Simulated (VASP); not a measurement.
Set up this calculation in VASP 6.6.1, as the native input.

| Property | Result |
| --- | --- |
| Task | single point |
| Functional | PBE |
| Potentials or basis | VASP PAW PBE potentials, release 64 (Ba_sv, Y_sv) |
| Cutoff | 500 eV |
| k mesh | 6 × 6 × 6 |
| Occupations | gaussian, width 0.1 eV |
| Spin | no spin polarisation |
| Dipole correction | no |
| Second try | not_converged |
| Further INCAR settings | ALGO = All; EDIFF = 1e-06; NBANDS = 41 |

The structure of BaY2 lies in POSCAR:

```
BaY2
1.0
    6.3838170036      0.0000000000      0.0000000000
    0.0000000000      6.3838170036      0.0000000000
    0.0000000000      0.0000000000      6.2093942956
Ba Y
2 4
Direct
    0.0000000000      0.0000000000      0.0000000000
    0.5000000000      0.5000000000      0.5000000000
    0.3284926551      0.3284926551      0.0000000000
    0.1715073449      0.8284926551      0.5000000000
    0.6715073449      0.6715073449      0.0000000000
    0.8284926551      0.1715073449      0.5000000000
```

These files were run (other wordings do the same):

INCAR

```
SYSTEM = BaY2
PREC     = Accurate       ! precision mode
ENCUT    = 500            ! plane-wave cutoff, eV
EDIFF    = 1E-6           ! SCF threshold, eV
ISMEAR   = 0              ! smearing method
SIGMA    = 0.1            ! smearing width, eV
LREAL    = .False.        ! projectors in reciprocal space
LASPH    = .True.         ! aspherical terms in the spheres
NELM     = 300            ! most SCF steps
ALGO     = All            ! electronic algorithm
ISIF     = 2              ! what is computed and relaxed
LWAVE    = .False.        ! write WAVECAR
LCHARG   = .False.        ! write CHGCAR
GGA      = PE             ! functional
NBANDS   = 41             ! bands
GGA_COMPAT= .False.      
ISEARCH  = 1            
KPAR     = 4
```

KPOINTS

```
Automatic mesh
0
Gamma
  6 6 6
  0 0 0
```

Potentials or basis: VASP PAW PBE potentials, release 64 (Ba_sv, Y_sv).

Command:

```sh
$ cat potpaw_PBE.64/Ba_sv/POTCAR potpaw_PBE.64/Y_sv/POTCAR > POTCAR
$ mpirun -np 4 vasp_std > vasp.out
```

It gave:

| Item | Value |
| --- | --- |
| Pressure | 0.2 GPa |
| Largest force | 0.061 eV/Å |
| Band gap on the k mesh | zero (bands 32 and 33 overlap by 0.27 eV) |

Caveat: spin-orbit coupling is left out, which moves the levels of the heavy elements.

Run time: 110 s on 4 MPI ranks on Intel(R) Xeon(R) Platinum 8559C (Emerald Rapids) (shared host), peak memory 0.88 GiB a rank.
